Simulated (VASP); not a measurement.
# Cd5Se3S2 (P1) in VASP: single point with PBE

Aim: the single point of Cd5Se3S2 with PBE.

Everything below comes from runs of VASP 6.6.1. Logs are shortened: lines on timing, memory, paths and dates and some standing lists are left out, and cuts for length are marked.

### 1 The cell of the first run

The typed cell holds 10 atoms: a = 4.323 Å, b = 4.323 Å, c = 15.408 Å, α = 98.06°, β = 98.07°, γ = 89.99°.

### 2 Single point, PBE

Input file INCAR:

```
PREC = Accurate ; ENCUT = 520
EDIFF = 1E-6 ; ISMEAR = 0
SIGMA = 0.1 ; LREAL = False
LASPH = True ; NELM = 100
ALGO = Normal ; ISIF = 2
LWAVE = False ; LCHARG = False
GGA = PE ; NBANDS = 56
```

Input file KPOINTS:

```
Automatic mesh
0
Gamma
  4 4 4
```

Input file POSCAR:

```
Cd5Se3S2
1.0
    0.0004898800     -4.3229784232     -0.0003486775
    4.3231328245     -0.0004957095      0.0002592076
   -2.1614015694      2.1616928648     15.1021925094
Cd Se S
5 3 2
Direct
    0.8023670707      0.8011718446      0.6042726477
    0.4061122570      0.4063420711      0.8123224239
   -0.0000051940      0.0005960278      0.0000015461
    0.5938840431      0.5940043097      0.1876646899
    0.1977041872      0.1980083984      0.3957403849
    0.6456548655      0.1459183254      0.2915966701
    0.2501570156      0.7500477071      0.5000042182
    0.8541535419      0.3534256540      0.7083939898
    0.4531165196      0.9532250336      0.9062888897
    0.0468556933      0.5472606283      0.0937145397
```

Potentials or basis: VASP PAW PBE potentials, release 64 (Cd, Se, S).

On the command line:

```console
> cat potpaw_PBE.64/Cd/POTCAR potpaw_PBE.64/Se/POTCAR potpaw_PBE.64/S/POTCAR > POTCAR
> mpirun -np 1 vasp_std > vasp.out
```

OUTCAR:

```text
PREC = Accurate
   ENCUT = 520
   EDIFF = 1E-6
   ISMEAR = 0
   LREAL = False
   LASPH = True
   NELM = 100
   ISIF = 2
   GGA = PE

 ion  position               nearest neighbor table
   1  0.802  0.801  0.604-   8 2.67   8 2.67   7 2.67   7 2.67
   2  0.406  0.406  0.812-   9 2.59   9 2.59   8 2.67   8 2.67
   3  1.000  0.001  0.000-  10 2.58   9 2.58   9 2.58  10 2.58
   4  0.594  0.594  0.188-  10 2.59  10 2.59   6 2.67   6 2.67
   5  0.198  0.198  0.396-   6 2.67   6 2.67   7 2.67   7 2.67
   6  0.646  0.146  0.292-   4 2.67   4 2.67   5 2.67   5 2.67
   7  0.250  0.750  0.500-   5 2.67   1 2.67   1 2.67   5 2.67
   8  0.854  0.353  0.708-   2 2.67   2 2.67   1 2.67   1 2.67
   9  0.453  0.953  0.906-   3 2.58   3 2.58   2 2.59   2 2.59
  10  0.047  0.547  0.094-   3 2.58   3 2.58   4 2.59   4 2.59

  LATTYP: Found a base centered monoclinic cell.
 ALAT       =    30.2042955601
 B/A-ratio  =     0.2024354715
 C/A-ratio  =     0.5101260282
 COS(beta)  =    -0.9801268260

  Lattice vectors:

 A1 = (  -2.1622211351,   2.1617812679, -15.1021030395)
 A2 = (   2.1614015694,  -2.1616928648, -15.1021925094)
 A3 = (  -2.1609116894,  -2.1612855584,  15.1018438319)

Analysis of symmetry for initial positions (statically):
=====================================================================
 Subroutine PRICEL returns:
 Original cell was already a primitive cell.

 Routine SETGRP: Setting up the symmetry group for a
 base centered monoclinic supercell.

 Subroutine GETGRP returns: Found  1 space group operations
 (whereof  1 operations were pure point group operations)
 out of a pool of  4 trial point group operations.

The static configuration has the point symmetry C_1 .

Analysis of symmetry for dynamics (positions and initial velocities):
=====================================================================
 Subroutine PRICEL returns:
 Original cell was already a primitive cell.

 Routine SETGRP: Setting up the symmetry group for a
 base centered monoclinic supercell.

 Subroutine GETGRP returns: Found  1 space group operations
 (whereof  1 operations were pure point group operations)
 out of a pool of  4 trial point group operations.

The dynamic configuration has the point symmetry C_1 .

 Subroutine INISYM returns: Found  1 space group operations
 (whereof  1 operations are pure point group operations),
 and found     1 'primitive' translations

----------------------------------------------------------------------------------------

                                     Primitive cell

  volume of cell :     282.2412

  direct lattice vectors                    reciprocal lattice vectors
     0.000489880 -4.322978423 -0.000348677    -0.000028510 -0.231324670  0.033107197
     4.323132825 -0.000495709  0.000259208     0.231311753  0.000023542  0.033101597
    -2.161401569  2.161692865 15.102192509    -0.000003971 -0.000005341  0.066215747

  length of vectors
     4.322978465  4.323132861 15.408464926     0.233681814  0.233668233  0.066215748

  position of ions in fractional coordinates (direct lattice)
     0.802367071  0.801171845  0.604272648
     0.406112257  0.406342071  0.812322424
     0.999994806  0.000596028  0.000001546
     0.593884043  0.594004310  0.187664690
     0.197704187  0.198008398  0.395740385
     0.645654865  0.145918325  0.291596670
     0.250157016  0.750047707  0.500004218
     0.854153542  0.353425654  0.708393990
     0.453116520  0.953225034  0.906288890
     0.046855693  0.547260628  0.093714540

  ion indices of the primitive-cell ions
   primitive index   ion index
                 1           1
                 2           2
                 3           3
                 4           4
                 5           5
                 6           6
                 7           7
                 8           8
                 9           9
                10          10

----------------------------------------------------------------------------------------

 KPOINTS: Automatic mesh

Automatic generation of k-mesh.
 Grid dimensions read from file:
 generate k-points for:    4    4    4

 Generating k-lattice:

  Cartesian coordinates                     Fractional coordinates (reciprocal lattice)
    -0.000007127 -0.057831168  0.008276799     0.250000000 -0.000000000 -0.000000000
     0.057827938  0.000005886  0.008275399     0.000000000  0.250000000 -0.000000000
    -0.000000993 -0.000001335  0.016553937     0.000000000 -0.000000000  0.250000000

  Length of vectors
     0.058420454  0.058417058  0.016553937

  Shift w.r.t. Gamma in fractional coordinates (k-lattice)
     0.000000000  0.000000000  0.000000000

 Subroutine IBZKPT returns following result:
 ===========================================

 Found     36 irreducible k-points:

 Following reciprocal coordinates:
            Coordinates               Weight
  0.000000  0.000000  0.000000      1.000000
  0.250000  0.000000 -0.000000      2.000000
  0.500000  0.000000 -0.000000      1.000000
 -0.000000  0.250000 -0.000000      2.000000
  0.250000  0.250000  0.000000      2.000000
  0.500000  0.250000  0.000000      2.000000
[... 16 lines left out ...]
  0.000000 -0.250000  0.250000      2.000000
  0.250000 -0.250000  0.250000      2.000000
 [... further k-points ...]
   k-points           NKPTS =     36   k-points in BZ     NKDIM =     36   number of bands    NBANDS=     56
   number of dos      NEDOS =    301   number of ions     NIONS =     10
   total plane-waves  NPLWV = 122880
   dimension x,y,z NGX =    32 NGY =   32 NGZ =  120
   dimension x,y,z NGXF=    64 NGYF=   64 NGZF=  240
   ions per type =               5   3   2
   NGX,Y,Z   is equivalent  to a cutoff of  12.31, 12.31, 12.95 a.u.
   NGXF,Y,Z  is equivalent  to a cutoff of  24.61, 24.61, 25.89 a.u.
 SYSTEM =  unknown system
   PREC   = accura    normal or accurate (medium, high low for compatibility)
   ISTART =      0    job   : 0-new  1-cont  2-samecut
   ICHARG =      2    charge: 1-file 2-atom 10-const
   ISPIN  =      1    spin polarized calculation?
   LNONCOLLINEAR =      F non collinear calculations
   LSORBIT =      F    spin-orbit coupling
   LASPH  =      T    aspherical Exc in radial PAW
   ENCUT  =  520.0 eV  38.22 Ry    6.18 a.u.   8.04  8.04 28.65*2*pi/ulx,y,z
   NELM   =    100;   NELMIN=  2; NELMDL= -5     # of ELM steps
   EDIFF  = 0.1E-05   stopping-criterion for ELM
   LREAL  =      F    real-space projection
   EDIFFG = 0.1E-04   stopping-criterion for IOM
   NSW    =      0    number of steps for IOM
   IBRION =     -1    ionic relax: 0-MD 1-quasi-New 2-CG
   NFREE  =      0    steps in history (QN), initial steepest desc. (CG)
   ISIF   =      2    stress and relaxation
   ISYM   =      2    0-nonsym 1-usesym 2-fastsym
   POTIM  = 0.5000    time-step for ionic-motion
   TEBEG  =    0.0;   TEEND  =   0.0 temperature during run
   PSTRESS=    0.0 pullay stress
   NELECT =      90.0000    total number of electrons
   NUPDOWN=      -1.0000    fix difference up-down
   EMIN   =  10.00;   EMAX   =-10.00  energy-range for DOS
   EFERMI =   0.00;   METHOD = LEGACY
   ISMEAR =     0;   SIGMA  =   0.10  broadening in eV -4-tet -1-fermi 0-gaus
   EFERMI_NEDOS =   21; number of points for ismear=-14 and -15
   IALGO  =     38    algorithm
   IMIX   =      4    mixing-type and parameters
     AMIX     =   0.40;   BMIX     =  1.00
     AMIX_MAG =   1.60;   BMIX_MAG =  1.00
  volume/ion in A,a.u.               =      28.22       190.47
  Fermi-wavevector in a.u.,A,eV,Ry     =   1.118447  2.113559 17.019861  1.250924
  Thomas-Fermi vector in A             =   2.255079
   LORBIT       =      0    0 simple, 1 ext, 2 COOP (PROOUT), +10 PAW based schemes
   GGA     = PE    functional components
   LHFCALC =     F    Hartree Fock is set to
   AEXX    =    0.0000 exact exchange contribution
   IVDW    =     0    specifies the selected vdW correction
   LEPSILON=     F    determine dielectric tensor
   LRPA    =     F    only Hartree local field effects (RPA)
 non-spin polarized calculation
 Gauss-broadening in eV      SIGMA  =   0.10
  energy-cutoff  :      520.00
  volume of cell :      282.24
 maximum number of plane-waves:      7684
   NGX = 17   NGY = 17   NGZ = 57

 number of electron      89.9999998 magnetization

 Free energy of the ion-electron system (eV)
  ---------------------------------------------------
  ext. energy  EPLUGINS =         0.00000000
  ---------------------------------------------------
  free energy    TOTEN  =       -28.68532004 eV

  energy without entropy =      -28.68531996  energy(sigma->0) =      -28.68532000

 E-fermi :   1.0455     XC(G=0):  -8.7474

 val. band max:        0.7167787715   @ k =   0.0000   0.0000   0.0000
 cond. band min:       1.3623352738   @ k =   0.0000   0.0000   0.0000
 fundamental gap:      0.6455565023
 Fermi energy:         1.0454772555

 k-point     1 :       0.0000    0.0000    0.0000
  band No.  band energies     occupation
      1     -11.5385      2.00000
      2     -11.3863      2.00000
      3     -11.3684      2.00000
      4     -11.1469      2.00000
      5     -11.0865      2.00000
      6      -7.0375      2.00000
[... 48 lines left out ...]
     55       6.8415      0.00000
     56       6.8543      0.00000

 k-point     2 :       0.2500    0.0000   -0.0000
  band No.  band energies     occupation
      1     -11.4130      2.00000
      2     -11.3235      2.00000
      3     -11.2714      2.00000
      4     -11.1458      2.00000
      5     -11.0847      2.00000
      6      -7.0071      2.00000
[... 48 lines left out ...]
     55       6.7406      0.00000
     56       7.1698      0.00000

 k-point     3 :       0.5000    0.0000   -0.0000
  band No.  band energies     occupation
      1     -11.2139      2.00000
      2     -11.2126      2.00000
      3     -11.2099      2.00000
      4     -11.1548      2.00000
      5     -11.1538      2.00000
      6      -6.9623      2.00000
[... 1172 lines left out ...]
 k-point    23 :       0.0000   -0.2500    0.2500
  band No.  band energies     occupation
      1     -11.4130      2.00000
      2     -11.3235      2.00000
      3     -11.2714      2.00000
      4     -11.1458      2.00000
      5     -11.0847      2.00000
      6      -7.0072      2.00000
[... 48 lines left out ...]
     55       6.7403      0.00000
     56       7.1696      0.00000

 k-point    24 :       0.2500   -0.2500    0.2500
  band No.  band energies     occupation
      1     -11.3070      2.00000
      2     -11.2597      2.00000
      3     -11.1908      2.00000
      4     -11.1318      2.00000
      5     -11.0680      2.00000
      6      -6.9457      2.00000
[... 48 lines left out ...]
     55       6.6737      0.00000
     56       6.9884      0.00000

 [... further k-points ...]

------------------------ aborting loop because EDIFF is reached ----------------------------------------

  FORCE on cell =-STRESS in cart. coord.  units (eV):
  Direction    XX          YY          ZZ          XY          YZ          ZX
  --------------------------------------------------------------------------------------
  -------------------------------------------------------------------------------------
  Total        0.4595152      0.4641372      0.4771265      0.0042314     -0.0021887     -0.0021574
  in kB        2.6084955      2.6347332      2.7084684      0.0240203     -0.0124243     -0.0122469
  external PRESSURE =       2.6505657 kB  Pullay stress =       0.0000000 kB

 VOLUME and BASIS-vectors are now :
 -----------------------------------------------------------------------------
  energy-cutoff  :      520.00
  volume of cell :      282.24
      direct lattice vectors                 reciprocal lattice vectors
     0.000489880 -4.322978423 -0.000348677    -0.000028510 -0.231324670  0.033107197
     4.323132825 -0.000495709  0.000259208     0.231311753  0.000023542  0.033101597
    -2.161401569  2.161692865 15.102192509    -0.000003971 -0.000005341  0.066215747

 POSITION                                       TOTAL-FORCE (eV/Angst)
 -----------------------------------------------------------------------------------
      2.15789     -2.16276      9.12577         0.002862      0.000468      0.000900
      0.00111      0.00018     12.26781        -0.001040     -0.000278      0.001588
      0.00306     -4.32295     -0.00033        -0.003077     -0.000029      0.000127
      2.16263     -2.16197      2.83410        -0.000277      0.000365     -0.000070
      0.00076      0.00070      5.97653        -0.000185     -0.000446     -0.001981
      0.00088     -2.16088      4.40356         0.000341     -0.000226      0.004147
      2.16197     -0.00094      7.55127        -0.000945      0.000349     -0.000056
     -0.00280     -2.16133     10.69810         0.000658      0.000057     -0.003410
      2.16229     -0.00017     13.68704         0.000771     -0.000088      0.005167
      2.16335     -0.00025      1.41542         0.000892     -0.000173     -0.006413
 -----------------------------------------------------------------------------------
    total drift:                                0.000091     -0.000110      0.000006

  FREE ENERGIE OF THE ION-ELECTRON SYSTEM (eV)
  ---------------------------------------------------
  free  energy   TOTEN  =       -28.6853200351 eV

  energy  without entropy=      -28.6853199563  energy(sigma->0) =      -28.68532000
```

Wall time 15 min (1 thread of Intel Xeon Platinum 8259CL at 2.50GHz (Skylake/Cascade Lake), shared host); peak memory 0.62 GiB.

Results:

```yaml
Free_energy: -28.6853 eV
Pressure: 0.3 GPa
Largest_force: 0.006 eV/Å
Band_gap_on_the_k_mesh: 0.65 eV
```

Forces on the atoms (eV/Å):
```
Cd   0.003  0.000  0.001
Cd  -0.001  0.000  0.002
Cd  -0.003  0.000  0.000
Cd   0.000  0.000  0.000
Cd   0.000  0.000 -0.002
Se   0.000  0.000  0.004
Se  -0.001  0.000  0.000
Se   0.001  0.000 -0.003
S    0.001  0.000  0.005
S    0.001  0.000 -0.006
```

Levels at points of the mesh, in eV from the valence-band top:
| k point | band 42 | band 43 | band 44 | band 45 | band 46 | band 47 | band 48 | band 49 |
| --- | --- | --- | --- | --- | --- | --- | --- | --- |
| (0.00, 0.00, 0.00) | -0.63 | -0.04 | 0.00 | 0.00 | 0.65 | 2.76 | 2.79 | 3.43 |
| (0.50, 0.00, 0.00) | -0.71 | -0.55 | -0.54 | -0.54 | 2.49 | 2.86 | 2.95 | 3.59 |
| (0.00, 0.50, 0.00) | -0.71 | -0.55 | -0.54 | -0.54 | 2.49 | 2.86 | 2.95 | 3.59 |
| (0.50, 0.50, 0.00) | -1.80 | -1.77 | -1.70 | -1.69 | 3.33 | 3.75 | 3.86 | 3.87 |
| (0.00, 0.00, 0.50) | -0.35 | -0.35 | -0.10 | -0.10 | 1.56 | 1.65 | 3.32 | 3.51 |
| (0.50, 0.00, 0.50) | -0.71 | -0.55 | -0.54 | -0.54 | 2.49 | 2.86 | 2.95 | 3.59 |
| (0.00, 0.50, 0.50) | -0.71 | -0.55 | -0.54 | -0.54 | 2.49 | 2.86 | 2.95 | 3.59 |
| (0.50, 0.50, 0.50) | -1.80 | -1.77 | -1.70 | -1.69 | 3.34 | 3.75 | 3.86 | 3.88 |

Caveat: semilocal functionals underestimate gaps, and a narrow one can read as zero. A k mesh can miss the band edges.
